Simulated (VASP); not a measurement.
# LiNbO3 (R3c) in VASP: a series of runs, part 2 of 2

VASP 6.6.1. Earlier steps stand in the parts before.

## (3) Single point, PBE (z stretched by -2 %, then relaxed in part)

INCAR reads:

```
SYSTEM = LiNbO3
ALGO = Normal ; EDIFF = 1E-7
ENCUT = 520 ; GGA = PE
ISIF = 2 ; ISMEAR = -1
LASPH = .TRUE. ; LCHARG = .FALSE.
LREAL = .FALSE. ; LWAVE = .FALSE.
NBANDS = 45 ; NELM = 60
PREC = Accurate ; SIGMA = 0.02
```

KPOINTS reads:

```
k-points
0
G
  7 7 7
  0 0 0
```

POSCAR reads:

```
LiNbO3
1.0
    2.5750991265      1.4867341739      4.5293346000
   -2.5750991265      1.4867341739      4.5293346000
    0.0000000000     -2.9734683477      4.5293346000
Li Nb O
2 2 6
Direct
    0.2764036176      0.2764036176      0.2764036176
    0.7764036176      0.7764036176      0.7764036176
   -0.0042726540     -0.0042726540     -0.0042726540
    0.4957273460      0.4957273460      0.4957273460
    0.1012365890      0.3616537653      0.7142786821
    0.7142786821      0.1012365890      0.3616537653
    0.3616537653      0.7142786821      0.1012365890
    0.2142786821      0.8616537653      0.6012365890
    0.8616537653      0.6012365890      0.2142786821
    0.6012365890      0.2142786821      0.8616537653
```

Potentials or basis: VASP PAW PBE potentials, release 64 (Li_sv, Nb_sv, O).

On the command line:

```console
> cat potpaw_PBE.64/Li_sv/POTCAR potpaw_PBE.64/Nb_sv/POTCAR potpaw_PBE.64/O/POTCAR > POTCAR
> mpirun -np 1 vasp_std > vasp.out
```

Wall time 3 min (1 thread of Intel Xeon Platinum 8559C (Emerald Rapids), shared host); peak memory 0.34 GiB.

It converged, with:

```
Free energy            : -79.9398 eV
Largest force          : 0.017 eV/Å
Band gap on the k mesh : 3.58 eV (least direct gap 3.66 eV)
```

Forces on the atoms (eV/Å):
```
Li   0.000  0.000 -0.001
Li   0.000  0.000 -0.001
Nb   0.000  0.000 -0.014
Nb   0.000  0.000 -0.014
O    0.014 -0.008  0.005
O    0.000  0.016  0.005
O   -0.014 -0.008  0.005
O    0.014 -0.008  0.005
O   -0.014 -0.008  0.005
O    0.000  0.016  0.005
```

Levels at points of the mesh, in eV from the valence-band top:
```
           k point  band 32  band 33  band 34  band 35  band 36  band 37
(0.00, 0.00, 0.00)    -0.47    -0.02    -0.02     3.63     3.63     3.98
```

Caveat: the cell differs from its parent crystal (z stretched by -2 %, then relaxed in part); the cutoff is under 1.25 times the usual one of these potentials, so pressure, stress and relaxed cells hold a basis-set (Pulay) error. A k mesh can miss the band edges.

## (4) Single point, PBE (z stretched by -1 %, then relaxed in part)

INCAR reads:

```
  PREC = Accurate
  ENCUT = 520
  EDIFF = 1E-7
  ISMEAR = -1
  SIGMA = 0.02
  LREAL = False
  LASPH = True
  NELM = 60
  ALGO = Normal
  ISIF = 2
  LWAVE = False
  LCHARG = True
  GGA = PE
  LELF = True
  LVHAR = True
  NBANDS = 45
```

KPOINTS reads:

```
Automatic mesh
0
Gamma
  7 7 7
```

POSCAR reads:

```
LiNbO3
1.0
    2.5750991265      1.4867341739      4.5755523000
   -2.5750991265      1.4867341739      4.5755523000
    0.0000000000     -2.9734683477      4.5755523000
Li Nb O
2 2 6
Direct
    0.2773050215      0.2773050215      0.2773050215
    0.7773050215      0.7773050215      0.7773050215
   -0.0042269583     -0.0042269583     -0.0042269583
    0.4957730417      0.4957730417      0.4957730417
    0.1017328180      0.3600770428      0.7144120761
    0.7144120761      0.1017328180      0.3600770428
    0.3600770428      0.7144120761      0.1017328180
    0.2144120761      0.8600770428      0.6017328180
    0.8600770428      0.6017328180      0.2144120761
    0.6017328180      0.2144120761      0.8600770428
```

On the command line:

```console
> cat potpaw_PBE.64/Li_sv/POTCAR potpaw_PBE.64/Nb_sv/POTCAR potpaw_PBE.64/O/POTCAR > POTCAR
> mpirun -np 1 vasp_std > vasp.out
```

Wall time 4 min (1 thread of Intel Xeon Platinum 8559C (Emerald Rapids), shared host); peak memory 0.35 GiB.

It converged, with:

* Free energy: -79.9858 eV
* Largest force: 0.045 eV/Å
* Band gap on the k mesh: 3.58 eV (least direct gap 3.66 eV)

Forces on the atoms (eV/Å):
```
Li   0.000  0.000 -0.014
Li   0.000  0.000 -0.014
Nb   0.000  0.000 -0.045
Nb   0.000  0.000 -0.045
O    0.010  0.000  0.019
O   -0.005  0.009  0.019
O   -0.005 -0.009  0.019
O    0.005 -0.009  0.019
O   -0.010  0.000  0.019
O    0.005  0.009  0.019
```

Levels at points of the mesh, in eV from the valence-band top:
```csv
k point,band 31,band 32,band 33,band 34,band 35,band 36,band 37,band 38
"(0.00, 0.00, 0.00)",-0.55,-0.52,-0.02,-0.02,3.64,3.64,4.03,5.11
```

Caveat: the cell differs from its parent crystal (z stretched by -1 %, then relaxed in part); the cutoff is under 1.25 times the usual one of these potentials, so pressure, stress and relaxed cells hold a basis-set (Pulay) error.

## (5) Single point, PBE

This run uses another cell than the first one, of 10.62 Å³/atom.

INCAR reads:

```
PREC     = Accurate       # precision mode
ENCUT    = 520            # plane-wave cutoff, eV
EDIFF    = 1E-6           # SCF threshold, eV
ISMEAR   = -1             # smearing method
SIGMA    = 0.02           # smearing width, eV
LREAL    = F              # projectors in reciprocal space
LASPH    = T              # aspherical terms in the spheres
NELM     = 80             # most SCF steps
ALGO     = Normal         # electronic algorithm
ISIF     = 2              # what is computed and relaxed
LWAVE    = F              # write WAVECAR
LCHARG   = T              # write CHGCAR
GGA      = PE             # functional
LELF     = T              # ELF
LVHAR    = T            
NBANDS   = 45             # bands
```

KPOINTS reads:

```
regular mesh
0
Gamma
  7 7 7
```

POSCAR reads:

```
LiNbO3
1.0
    2.5750991265      1.4867341739      4.6217700000
   -2.5750991265      1.4867341739      4.6217700000
    0.0000000000     -2.9734683477      4.6217700000
Li Nb O
2 2 6
Direct
    0.2776613609      0.2776613609      0.2776613609
    0.7776613609      0.7776613609      0.7776613609
   -0.0043676508     -0.0043676508     -0.0043676508
    0.4956323492      0.4956323492      0.4956323492
    0.1025696935      0.3585438109      0.7148927856
    0.7148927856      0.1025696935      0.3585438109
    0.3585438109      0.7148927856      0.1025696935
    0.2148927856      0.8585438109      0.6025696935
    0.8585438109      0.6025696935      0.2148927856
    0.6025696935      0.2148927856      0.8585438109
```

On the command line:

```console
> cat potpaw_PBE.64/Li_sv/POTCAR potpaw_PBE.64/Nb_sv/POTCAR potpaw_PBE.64/O/POTCAR > POTCAR
> mpirun -np 1 vasp_std > vasp.out
```

It took 3.9 min on 1 thread of Intel Xeon Platinum 8559C (Emerald Rapids), shared host; peak memory 0.35 GiB.

The run converged. Its results:

```yaml
Free_energy: -80.0164 eV
Largest_force: 0.024 eV/Å
Band_gap_on_the_k_mesh: 3.56 eV (least direct gap 3.62 eV)
```

Forces on the atoms (eV/Å):
```
Li   0.000  0.000 -0.013
Li   0.000  0.000 -0.013
Nb   0.000  0.000 -0.024
Nb   0.000  0.000 -0.024
O    0.008 -0.006  0.013
O    0.001  0.010  0.013
O   -0.009 -0.004  0.013
O    0.009 -0.004  0.013
O   -0.008 -0.006  0.013
O   -0.001  0.010  0.013
```

Levels at points of the mesh, in eV from the valence-band top:
```
           k point  band 32  band 33  band 34  band 35  band 36  band 37
(0.00, 0.00, 0.00)    -0.53    -0.01    -0.01     3.61     3.61     4.04
```

Caveat: the cutoff is under 1.25 times the usual one of these potentials, so pressure, stress and relaxed cells hold a basis-set (Pulay) error. A k mesh can miss the band edges.

## (6) Single point, PBE (z stretched by +1 %, then relaxed in part)

INCAR reads:

```
SYSTEM = LiNbO3
PREC = Accurate
ENCUT = 520
EDIFF = 1E-7
ISMEAR = -1
SIGMA = 0.02
LREAL = .False.
LASPH = .True.
NELM = 80
ALGO = Normal
ISIF = 2
LWAVE = .False.
LCHARG = .True.
GGA = PE
LELF = .True.
LVHAR = .True.
NBANDS = 45
```

KPOINTS reads:

```
regular mesh
0
Gamma
  7 7 7
  0 0 0
```

POSCAR reads:

```
LiNbO3
1.0
    2.5750991265      1.4867341739      4.6679877000
   -2.5750991265      1.4867341739      4.6679877000
    0.0000000000     -2.9734683477      4.6679877000
Li Nb O
2 2 6
Direct
    0.2774248915      0.2774248915      0.2774248915
    0.7774248915      0.7774248915      0.7774248915
   -0.0043848109     -0.0043848109     -0.0043848109
    0.4956151891      0.4956151891      0.4956151891
    0.1033206651      0.3572040423      0.7157352122
    0.7157352122      0.1033206651      0.3572040423
    0.3572040423      0.7157352122      0.1033206651
    0.2157352122      0.8572040423      0.6033206651
    0.8572040423      0.6033206651      0.2157352122
    0.6033206651      0.2157352122      0.8572040423
```

Potentials or basis: VASP PAW PBE potentials, release 64 (Li_sv, Nb_sv, O).

On the command line:

```console
> cat potpaw_PBE.64/Li_sv/POTCAR potpaw_PBE.64/Nb_sv/POTCAR potpaw_PBE.64/O/POTCAR > POTCAR
> mpirun -np 1 vasp_std > vasp.out
```

It took 4.2 min on 1 thread of Intel Xeon Platinum 8559C (Emerald Rapids), shared host; peak memory 0.35 GiB.

It converged, with:

```
Free energy            : -80.0316 eV
Largest force          : 0.009 eV/Å
Band gap on the k mesh : 3.54 eV (least direct gap 3.58 eV)
```

Forces on the atoms (eV/Å):
```
Li   0.000  0.000  0.003
Li   0.000  0.000  0.003
Nb   0.000  0.000 -0.006
Nb   0.000  0.000 -0.006
O    0.008 -0.004  0.001
O    0.000  0.009  0.001
O   -0.008 -0.005  0.001
O    0.008 -0.005  0.001
O   -0.008 -0.004  0.001
O    0.000  0.009  0.001
```

Levels at points of the mesh, in eV from the valence-band top:
```
           k point  band 32  band 33  band 34  band 35  band 36  band 37
(0.00, 0.00, 0.00)    -0.53    -0.01    -0.01     3.57     3.57     4.04
```

Caveat: the cell differs from its parent crystal (z stretched by +1 %, then relaxed in part); the cutoff is under 1.25 times the usual one of these potentials, so pressure, stress and relaxed cells hold a basis-set (Pulay) error. A k mesh can miss the band edges.

## (7) The runs side by side

| cell | gap on the mesh (eV) | largest force (eV/Å) |
| --- | --- | --- |
| a = 5.459 Å, angles 55.9°, 10 atoms, atomic positions A | 3.57 | 0.01 |
| a = 5.418 Å, angles 56.8°, 10 atoms, atomic positions B | 3.58 | 0.02 |
| a = 5.457 Å, angles 56.3°, 10 atoms, atomic positions C | 3.58 | 0.04 |
| a = 5.496 Å, angles 55.9°, 10 atoms, atomic positions D | 3.56 | 0.02 |
| a = 5.535 Å, angles 55.5°, 10 atoms, atomic positions E | 3.54 | 0.01 |

Alike in all rows: task single point; level PBE; potentials or basis VASP PAW PBE potentials, release 64 (Li_sv, Nb_sv, O); no spin polarisation; k mesh 7 × 7 × 7; cutoff (eV) 520; smearing fermi-dirac 0.02 eV.

Caveats: the cutoff is under 1.25 times the usual one of these potentials, so pressure, stress and relaxed cells hold a basis-set (Pulay) error.

Total energies depend on the potentials used, so only differences within one code and one set of settings carry meaning.
